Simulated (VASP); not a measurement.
Input of a VASP 6.6.1 run:

File INCAR:

```
PREC     = Accurate       # precision mode
ENCUT    = 520            # plane-wave cutoff, eV
EDIFF    = 1E-7           # SCF threshold, eV
ISMEAR   = -1             # smearing method
SIGMA    = 0.02           # smearing width, eV
LREAL    = F              # projectors in reciprocal space
LASPH    = T              # aspherical terms in the spheres
NELM     = 100            # most SCF steps
ALGO     = Normal         # electronic algorithm
ISIF     = 2              # what is computed and relaxed
LWAVE    = F              # write WAVECAR
LCHARG   = F              # write CHGCAR
LDIPOL   = T            
IDIPOL   = 3            
DIPOL    = 0.5 0.5 0.291
GGA      = PS             # functional
NBANDS   = 15             # bands
```

Contents of KPOINTS:

```
regular mesh
0
Gamma
  6 6 1
```

POSCAR

```
MgI2
1.0
    4.0321266054      0.0000000000      0.0000000000
   -2.0160633027      3.4919240715      0.0000000000
    0.0000000000      0.0000000000     30.9076676032
Mg I
1 2
Direct
    0.3333333333      0.6666666667      0.2911898793
    0.6666666667      0.3333333333      0.3505957702
    0.6666666667      0.3333333333      0.2317839884
```

Potentials or basis: VASP PAW PBE potentials, release 64 (Mg, I).

Launch:

```console
$ cat potpaw_PBE.64/Mg/POTCAR potpaw_PBE.64/I/POTCAR > POTCAR
$ mpirun -np 1 vasp_std > vasp.out
```

Question: Predict the band gap on the k mesh.

Answer: 2.89 eV (least direct gap 3.06 eV).

Forces on the atoms (eV/Å):
```
Mg   0.000  0.000  0.000
I    0.000  0.000 -0.003
I    0.000  0.000  0.003
```

Caveat: the PAW data sets were made with another functional, which shifts forces and pressure a little; spin-orbit coupling is left out, which moves the levels of the heavy elements.

The PBEsol single point behind this (3 atoms in its input) took 1.9 min of wall time on one MPI rank of virtual AMD Turin. The host was shared with other jobs.
